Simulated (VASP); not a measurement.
A run of VASP 6.6.1:

The input INCAR:

```
SYSTEM = BaWF
  PREC = Accurate
  ENCUT = 600
  EDIFF = 1E-6
  ISMEAR = -1
  SIGMA = 0.0149
  LREAL = .False.
  LASPH = .True.
  NELM = 120
  ALGO = Normal
  ISIF = 2
  LWAVE = .False.
  LCHARG = .False.
  GGA = PE
  NBANDS = 40
  GGA_COMPAT = .False.
```

The input KPOINTS:

```
Automatic mesh
0
Gamma
  6 6 4
  0 0 0
```

The input POSCAR:

```
BaWF
1.0
    4.1714790000      0.0000000000      0.0000000000
    0.0000000000      4.1714790000      0.0000000000
    0.0000000000      0.0000000000      7.1365090000
Ba W F
2 2 2
Direct
    0.2500000000      0.2500000000      0.1686180590
    0.7500000000      0.7500000000      0.8313819410
    0.2500000000      0.2500000000      0.5470466099
    0.7500000000      0.7500000000      0.4529533901
    0.7500000000      0.2500000000      0.0000000000
    0.2500000000      0.7500000000      0.0000000000
```

Potentials or basis: VASP PAW PBE potentials, release 64 (Ba_sv, W_sv, F).

The run is started by

```console
$ cat potpaw_PBE.64/Ba_sv/POTCAR potpaw_PBE.64/W_sv/POTCAR potpaw_PBE.64/F/POTCAR > POTCAR
$ mpirun -np 1 vasp_std > vasp.out
```

Hardware: 1 thread of Intel Xeon 8481C, with other jobs on the host.

**Question.** Estimate the wall time of this run.

**Answer.** Wall time 3.4 min on 1 thread of Intel Xeon 8481C (shared host), peak memory 0.36 GiB. Counts: scf iterations 15, k points 30.
